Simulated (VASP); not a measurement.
A run of VASP 6.6.1 is set up as follows.

File INCAR:

```
ALGO = Normal
EDIFF = 1E-6
ENCUT = 520
GGA = PE
ISIF = 2
ISMEAR = 0
LASPH = True
LCHARG = False
LREAL = False
LWAVE = False
NBANDS = 30
NELM = 60
PREC = Accurate
SIGMA = 0.1
```

KPOINTS

```
k-points
0
Gamma
  12 12 4
```

The input POSCAR:

```
Sn2P3
1.0
    3.4215779559      0.0000000000      0.0000000000
   -1.7107889780      2.9631734309      0.0000000000
    0.0000000000      0.0000000000     12.2544276099
Sn P
2 3
Direct
    0.3333333333      0.6666666667      0.1579925345
    0.6666666667      0.3333333333      0.8420074655
    0.0000000000      0.0000000000      0.0000000000
    0.3333333333      0.6666666667      0.5493378149
    0.6666666667      0.3333333333      0.4506621851
```

Potentials or basis: VASP PAW PBE potentials, release 64 (Sn_d, P).

Launch:

```bash
$ cat potpaw_PBE.64/Sn_d/POTCAR potpaw_PBE.64/P/POTCAR > POTCAR
$ mpirun -np 1 vasp_std > vasp.out
```

**Question.** Predict the band gap on the k mesh.

**Answer.** Zero (an odd number of electrons rules out a gap without spin polarisation).

**Question.** What does it give for the largest force?

**Answer.** 0.052 eV/Å.

**Question.** Predict the pressure.

**Answer.** -0.1 GPa.

Forces on the atoms (eV/Å):
```
Sn   0.000  0.000  0.001
Sn   0.000  0.000 -0.001
P    0.000  0.000  0.000
P    0.000  0.000 -0.052
P    0.000  0.000  0.052
```

Caveat: spin-orbit coupling is left out, which moves the levels of the heavy elements; an odd number of electrons without spin polarisation forces a metal; a magnetic or distorted state may lie lower.

The PBE single point behind this (5 atoms in its input) took 2.2 min of wall time on one MPI rank of Intel Xeon 6975P-C (Granite Rapids). The host was shared with other jobs.
